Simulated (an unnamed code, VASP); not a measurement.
SiO2 in VASP and in the unnamed code

```
CELL_PARAMETERS angstrom
4.34525 -2.52092 0.00000
4.34525 2.52092 0.00000
-0.02504 0.00000 5.51041
ATOMIC_POSITIONS crystal
Si 0.52071 0.47929 0.50000
Si 0.00137 0.52339 0.83337
Si 0.47661 0.99863 0.16663
O 0.25411 0.58887 0.70501
O 0.83799 0.41887 0.62756
O 0.58113 0.16201 0.37244
O 0.41113 0.74589 0.29499
O 0.16394 0.25099 0.03364
O 0.74901 0.83606 0.96636
```

Change from the starting cell: the structure that the rattled cell fell into.

Alike in both runs: task relaxation of cell and atoms; functional PBE; k mesh 6 × 6 × 4; occupations gaussian, width 0.02 eV; no spin polarisation.

```csv
,VASP,unnamed code
version,VASP 6.6.1,unnamed code
potentials or method,"VASP PAW PBE potentials, release 64 (Si, O), cutoff 600 eV","scalar-relativistic, plane waves, PAW"
valence electrons in the cell,48,48
```

```tsv
	VASP	unnamed code	unnamed code less VASP
gap on the k mesh at the Fermi level, each at its own relaxed structure (eV)	5.69	5.68	-0.012
relaxed volume (Å³/atom)	13.33	13.38	+0.050
relaxed length of the cell vector where the two differ most (Å)	5.015	5.023	+0.0077
```

Time and hardware:

- unnamed code: 103 s of wall time on 1 thread of an Arm Neoverse V2, started by `dft run input.yaml --threads 1 --pin off --max-ram 2560MiB --backend cpu --events-out ev --progress --plain --runs-dir out`.

Each time is that of a single run on a shared host, so it is rough. The unnamed code's time covers its whole relaxation, of 7 steps. The unnamed code was a development build.
